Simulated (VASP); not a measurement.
# Te2Mo (P-3m1) in VASP: single point with PBEsol+D4

Aim: the single point of Te2Mo with PBEsol+D4.

Everything below comes from runs of VASP 6.6.1. Logs are shortened: lines on timing, memory, paths and dates and some standing lists are left out, and cuts for length are marked.

## Step 1: The cell of the first run

The typed cell holds 12 atoms: a = 3.461 Å, b = 3.461 Å, c = 27.098 Å, α = 90.00°, β = 90.00°, γ = 120.00°.

## Step 2: Single point, PBEsol+D4

INCAR reads:

```
SYSTEM = Te2Mo
ALGO = Normal
EDIFF = 1E-6
ENCUT = 500
GGA = PS
GGA_COMPAT = .False.
ISIF = 2
ISMEAR = -1
IVDW = 13
LASPH = .True.
LCHARG = .False.
LREAL = .False.
LWAVE = .False.
NBANDS = 64
NELM = 120
PREC = Accurate
SIGMA = 0.05
```

KPOINTS reads:

```
k-points
0
Gamma
  9 9 1
  0 0 0
```

POSCAR reads:

```
Te2Mo
1.0
    3.4605892297      0.0000000000      0.0000000000
   -1.7302946149      2.9969581850      0.0000000000
    0.0000000000      0.0000000000     27.0976319114
Te Mo
8 4
Direct
    0.3333333333      0.6666666667      0.4418873595
    0.3333333333      0.6666666667      0.9418163549
    0.6666666667      0.3333333333      0.1918502743
    0.6666666667      0.3333333333      0.6917768029
    0.6666666667      0.3333333333      0.0581836451
    0.6666666667      0.3333333333      0.5581126405
    0.3333333333      0.6666666667      0.3082231971
    0.3333333333      0.6666666667      0.8081497257
    0.6666666667      0.3333333333      0.3750552288
    0.6666666667      0.3333333333      0.8749829725
    0.3333333333      0.6666666667      0.1250170275
    0.3333333333      0.6666666667      0.6249447712
```

Potentials or basis: VASP PAW PBE potentials, release 64 (Te, Mo_sv).

On the command line:

```bash
cat potpaw_PBE.64/Te/POTCAR potpaw_PBE.64/Mo_sv/POTCAR > POTCAR
mpirun -np 1 vasp_std > vasp.out
```

OUTCAR:

```text
SYSTEM = Te2Mo
   EDIFF = 1E-6
   ENCUT = 500
   GGA = PS
   ISIF = 2
   ISMEAR = -1
   IVDW = 13
   LASPH = .True.
   LREAL = .False.
   NELM = 120
   PREC = Accurate

 ion  position               nearest neighbor table
   1  0.333  0.667  0.442-   9 2.70   9 2.70   9 2.70   7 3.62
   2  0.333  0.667  0.942-  10 2.70  10 2.70  10 2.70   8 3.62
   3  0.667  0.333  0.192-  11 2.70  11 2.70  11 2.70   5 3.62
   4  0.667  0.333  0.692-  12 2.70  12 2.70  12 2.70   6 3.62
   5  0.667  0.333  0.058-  11 2.70  11 2.70  11 2.70   3 3.62
   6  0.667  0.333  0.558-  12 2.70  12 2.70  12 2.70   4 3.62
   7  0.333  0.667  0.308-   9 2.70   9 2.70   9 2.70   1 3.62
   8  0.333  0.667  0.808-  10 2.70  10 2.70  10 2.70   2 3.62
   9  0.667  0.333  0.375-   7 2.70   7 2.70   7 2.70   1 2.70   1 2.70   1 2.70
  10  0.667  0.333  0.875-   8 2.70   8 2.70   8 2.70   2 2.70   2 2.70   2 2.70
  11  0.333  0.667  0.125-   3 2.70   3 2.70   3 2.70   5 2.70   5 2.70   5 2.70
  12  0.333  0.667  0.625-   4 2.70   4 2.70   4 2.70   6 2.70   6 2.70   6 2.70

  LATTYP: Found a hexagonal cell.
 ALAT       =     3.4605892297
 C/A-ratio  =     7.8303520334

  Lattice vectors:

 A1 = (   3.4605892297,   0.0000000000,   0.0000000000)
 A2 = (  -1.7302946149,   2.9969581850,   0.0000000000)
 A3 = (   0.0000000000,   0.0000000000,  27.0976319114)

Analysis of symmetry for initial positions (statically):
=====================================================================
 Subroutine PRICEL returns:
 Original cell was already a primitive cell.

 Routine SETGRP: Setting up the symmetry group for a
 hexagonal supercell.

 Subroutine GETGRP returns: Found 12 space group operations
 (whereof 12 operations were pure point group operations)
 out of a pool of 24 trial point group operations.

The static configuration has the point symmetry D_3d.

Analysis of symmetry for dynamics (positions and initial velocities):
=====================================================================
 Subroutine PRICEL returns:
 Original cell was already a primitive cell.

 Routine SETGRP: Setting up the symmetry group for a
 hexagonal supercell.

 Subroutine GETGRP returns: Found 12 space group operations
 (whereof 12 operations were pure point group operations)
 out of a pool of 24 trial point group operations.

The dynamic configuration has the point symmetry D_3d.

 Subroutine INISYM returns: Found 12 space group operations
 (whereof 12 operations are pure point group operations),
 and found     1 'primitive' translations

----------------------------------------------------------------------------------------

                                     Primitive cell

  volume of cell :     281.0361

  direct lattice vectors                    reciprocal lattice vectors
     3.460589230  0.000000000  0.000000000     0.288968130  0.166835828  0.000000000
    -1.730294615  2.996958185  0.000000000     0.000000000  0.333671656  0.000000000
     0.000000000  0.000000000 27.097631911     0.000000000  0.000000000  0.036903594

  length of vectors
     3.460589230  3.460589230 27.097631911     0.333671656  0.333671656  0.036903594

  position of ions in fractional coordinates (direct lattice)
     0.333333333  0.666666667  0.441887360
     0.333333333  0.666666667  0.941816355
     0.666666667  0.333333333  0.191850274
     0.666666667  0.333333333  0.691776803
     0.666666667  0.333333333  0.058183645
     0.666666667  0.333333333  0.558112640
     0.333333333  0.666666667  0.308223197
     0.333333333  0.666666667  0.808149726
     0.666666667  0.333333333  0.375055229
     0.666666667  0.333333333  0.874982972
     0.333333333  0.666666667  0.125017028
     0.333333333  0.666666667  0.624944771

  ion indices of the primitive-cell ions
   primitive index   ion index
                 1           1
                 2           2
                 3           3
                 4           4
                 5           5
                 6           6
                 7           7
                 8           8
                 9           9
                10          10
                11          11
                12          12

----------------------------------------------------------------------------------------

 KPOINTS: k-points

Automatic generation of k-mesh.
 Grid dimensions read from file:
 generate k-points for:    9    9    1

 Generating k-lattice:

  Cartesian coordinates                     Fractional coordinates (reciprocal lattice)
     0.032107570  0.018537314  0.000000000     0.111111111 -0.000000000  0.000000000
     0.000000000  0.037074628  0.000000000     0.000000000  0.111111111  0.000000000
     0.000000000  0.000000000  0.036903594     0.000000000  0.000000000  1.000000000

  Length of vectors
     0.037074628  0.037074628  0.036903594

  Shift w.r.t. Gamma in fractional coordinates (k-lattice)
     0.000000000  0.000000000  0.000000000

 Subroutine IBZKPT returns following result:
 ===========================================

 Found     12 irreducible k-points:

 Following reciprocal coordinates:
            Coordinates               Weight
  0.000000  0.000000  0.000000      1.000000
  0.111111  0.000000  0.000000      6.000000
  0.222222  0.000000  0.000000      6.000000
  0.333333  0.000000  0.000000      6.000000
  0.444444  0.000000  0.000000      6.000000
  0.111111  0.111111  0.000000      6.000000
  0.222222  0.111111  0.000000     12.000000
  0.333333  0.111111  0.000000     12.000000
  0.444444  0.111111  0.000000      6.000000
  0.222222  0.222222  0.000000      6.000000
  0.333333  0.222222  0.000000     12.000000
  0.333333  0.333333  0.000000      2.000000
   k-points           NKPTS =     12   k-points in BZ     NKDIM =     12   number of bands    NBANDS=     64
   number of dos      NEDOS =    301   number of ions     NIONS =     12
   total plane-waves  NPLWV = 156800
   dimension x,y,z NGX =    28 NGY =   28 NGZ =  200
   dimension x,y,z NGXF=    56 NGYF=   56 NGZF=  400
   ions per type =               8   4
   NGX,Y,Z   is equivalent  to a cutoff of  13.45, 13.45, 12.27 a.u.
   NGXF,Y,Z  is equivalent  to a cutoff of  26.90, 26.90, 24.54 a.u.
 SYSTEM =  Te2Mo
   PREC   = accura    normal or accurate (medium, high low for compatibility)
   ISTART =      0    job   : 0-new  1-cont  2-samecut
   ICHARG =      2    charge: 1-file 2-atom 10-const
   ISPIN  =      1    spin polarized calculation?
   LNONCOLLINEAR =      F non collinear calculations
   LSORBIT =      F    spin-orbit coupling
   LASPH  =      T    aspherical Exc in radial PAW
   ENCUT  =  500.0 eV  36.75 Ry    6.06 a.u.   6.31  6.31 49.41*2*pi/ulx,y,z
   NELM   =    120;   NELMIN=  2; NELMDL= -5     # of ELM steps
   EDIFF  = 0.1E-05   stopping-criterion for ELM
   LREAL  =      F    real-space projection
   EDIFFG = 0.1E-04   stopping-criterion for IOM
   NSW    =      0    number of steps for IOM
   IBRION =     -1    ionic relax: 0-MD 1-quasi-New 2-CG
   NFREE  =      0    steps in history (QN), initial steepest desc. (CG)
   ISIF   =      2    stress and relaxation
   ISYM   =      2    0-nonsym 1-usesym 2-fastsym
   POTIM  = 0.5000    time-step for ionic-motion
   TEBEG  =    0.0;   TEEND  =   0.0 temperature during run
   PSTRESS=    0.0 pullay stress
   NELECT =     104.0000    total number of electrons
   NUPDOWN=      -1.0000    fix difference up-down
   EMIN   =  10.00;   EMAX   =-10.00  energy-range for DOS
   EFERMI =   0.00;   METHOD = LEGACY
   ISMEAR =    -1;   SIGMA  =   0.05  broadening in eV -4-tet -1-fermi 0-gaus
   EFERMI_NEDOS =   21; number of points for ismear=-14 and -15
   IALGO  =     38    algorithm
   IMIX   =      4    mixing-type and parameters
     AMIX     =   0.40;   BMIX     =  1.00
     AMIX_MAG =   1.60;   BMIX_MAG =  1.00
  volume/ion in A,a.u.               =      23.42       158.04
  Fermi-wavevector in a.u.,A,eV,Ry     =   1.175345  2.221079 18.795566  1.381435
  Thomas-Fermi vector in A             =   2.311727
   LORBIT       =      0    0 simple, 1 ext, 2 COOP (PROOUT), +10 PAW based schemes
   GGA     = PS    functional components
   LHFCALC =     F    Hartree Fock is set to
   AEXX    =    0.0000 exact exchange contribution
   IVDW    =    13    specifies the selected vdW correction
   LEPSILON=     F    determine dielectric tensor
   LRPA    =     F    only Hartree local field effects (RPA)
 non-spin polarized calculation
  energy-cutoff  :      500.00
  volume of cell :      281.04
 maximum number of plane-waves:      7163
 NGX is ok and might be reduce to    28

 number of electron     103.9999999 magnetization

 Free energy of the ion-electron system (eV)
  ---------------------------------------------------
  ext. energy  EPLUGINS =         0.00000000
  ---------------------------------------------------
  free energy    TOTEN  =       -78.69384457 eV

  energy without entropy =      -78.69343569  energy(sigma->0) =      -78.69364013

 E-fermi :   9.2623     XC(G=0): -10.9365

 val. band max:        8.9704331151   @ k =   0.1111   0.0000   0.0000
 cond. band min:       9.5481942922   @ k =   0.2222   0.2222   0.0000
 fundamental gap:      0.5777611771
 Fermi energy:         9.2622849321

 k-point     1 :       0.0000    0.0000    0.0000
  band No.  band energies     occupation
      1     -51.8129      2.00000
      2     -51.8129      2.00000
      3     -51.8129      2.00000
      4     -51.8129      2.00000
      5     -26.0428      2.00000
      6     -26.0428      2.00000
[... 56 lines left out ...]
     63      12.3648      0.00000
     64      12.3649      0.00000

 k-point     2 :       0.1111    0.0000    0.0000
  band No.  band energies     occupation
      1     -51.8114      2.00000
      2     -51.8114      2.00000
      3     -51.8114      2.00000
      4     -51.8114      2.00000
      5     -26.0387      2.00000
      6     -26.0387      2.00000
[... 56 lines left out ...]
     63      11.7895      0.00000
     64      11.9562      0.00000

 k-point     3 :       0.2222    0.0000    0.0000
  band No.  band energies     occupation
      1     -51.8077      2.00000
      2     -51.8077      2.00000
      3     -51.8077      2.00000
      4     -51.8077      2.00000
      5     -26.0281      2.00000
      6     -26.0281      2.00000
[... 592 lines left out ...]
     63      11.1295      0.00000
     64      11.3224      0.00000

 k-point    12 :       0.3333    0.3333    0.0000
  band No.  band energies     occupation
      1     -51.7987      2.00000
      2     -51.7987      2.00000
      3     -51.7987      2.00000
      4     -51.7987      2.00000
      5     -26.0027      2.00000
      6     -26.0027      2.00000
[... 56 lines left out ...]
     63      11.3628      0.00000
     64      11.3628      0.00000

------------------------ aborting loop because EDIFF is reached ----------------------------------------

  DFT-D4 for vdW energy calculation

  Edisp (eV):   -4.11239

  FORCE on cell =-STRESS in cart. coord.  units (eV):
  Direction    XX          YY          ZZ          XY          YZ          ZX
  --------------------------------------------------------------------------------------
  -------------------------------------------------------------------------------------
  Total       0.17351     0.17351     0.34727    -0.00000    -0.00000    -0.00000
  in kB       0.98917     0.98917     1.97975    -0.00000    -0.00000    -0.00000
  external pressure =        1.32 kB  Pullay stress =        0.00 kB

 VOLUME and BASIS-vectors are now :
 -----------------------------------------------------------------------------
  energy-cutoff  :      500.00
  volume of cell :      281.04
      direct lattice vectors                 reciprocal lattice vectors
     3.460589230  0.000000000  0.000000000     0.288968130  0.166835828  0.000000000
    -1.730294615  2.996958185  0.000000000     0.000000000  0.333671656  0.000000000
     0.000000000  0.000000000 27.097631911     0.000000000  0.000000000  0.036903594

 POSITION                                       TOTAL-FORCE (eV/Angst)
 -----------------------------------------------------------------------------------
     -0.00000      1.99797     11.97410         0.000000      0.000000      0.031461
     -0.00000      1.99797     25.52099        -0.000000      0.000000      0.033312
      1.73029      0.99899      5.19869         0.000000      0.000000      0.033402
      1.73029      0.99899     18.74551        -0.000000      0.000000      0.033758
      1.73029      0.99899      1.57664        -0.000000     -0.000000     -0.033312
      1.73029      0.99899     15.12353         0.000000      0.000000     -0.031461
     -0.00000      1.99797      8.35212         0.000000     -0.000000     -0.033758
     -0.00000      1.99797     21.89894        -0.000000     -0.000000     -0.033402
      1.73029      0.99899     10.16311         0.000000     -0.000000     -0.000763
      1.73029      0.99899     23.70997        -0.000000     -0.000000      0.000019
     -0.00000      1.99797      3.38767         0.000000      0.000000     -0.000019
     -0.00000      1.99797     16.93452        -0.000000      0.000000      0.000763
 -----------------------------------------------------------------------------------
    total drift:                                0.000000     -0.000000      0.000000

  FREE ENERGIE OF THE ION-ELECTRON SYSTEM (eV)
  ---------------------------------------------------
  free  energy   TOTEN  =       -82.8062299418 eV

  energy  without entropy=      -82.8058210573  energy(sigma->0) =      -82.80602550
```

Run time: 7.2 min. Hardware: 1 thread of Oxide Virtual Turin-like, shared host; peak memory 0.44 GiB.

Results:

```
Free energy                : -82.8062 eV
Pressure                   : 0.1 GPa
Largest force              : 0.034 eV/Å
Band gap on the k mesh     : 0.58 eV
Dispersion energy per atom : -0.343 eV
```

Forces in eV/Å, atoms in the order of the input:
```
Te   0.000  0.000  0.031
Te   0.000  0.000  0.033
Te   0.000  0.000  0.033
Te   0.000  0.000  0.034
Te   0.000  0.000 -0.033
Te   0.000  0.000 -0.031
Te   0.000  0.000 -0.034
Te   0.000  0.000 -0.033
Mo   0.000  0.000 -0.001
Mo   0.000  0.000  0.000
Mo   0.000  0.000  0.000
Mo   0.000  0.000  0.001
```

Levels at points of the mesh, in eV from the valence-band top:
```tsv
k point	band 50	band 51	band 52	band 53	band 54	band 55
(0.00, 0.00, 0.00)	-0.06	-0.06	-0.03	2.94	2.94	2.98
```

Caveat: the PAW data sets were made with another functional, which shifts forces and pressure a little; spin-orbit coupling is left out, which moves the levels of the heavy elements. A k mesh can miss the band edges.
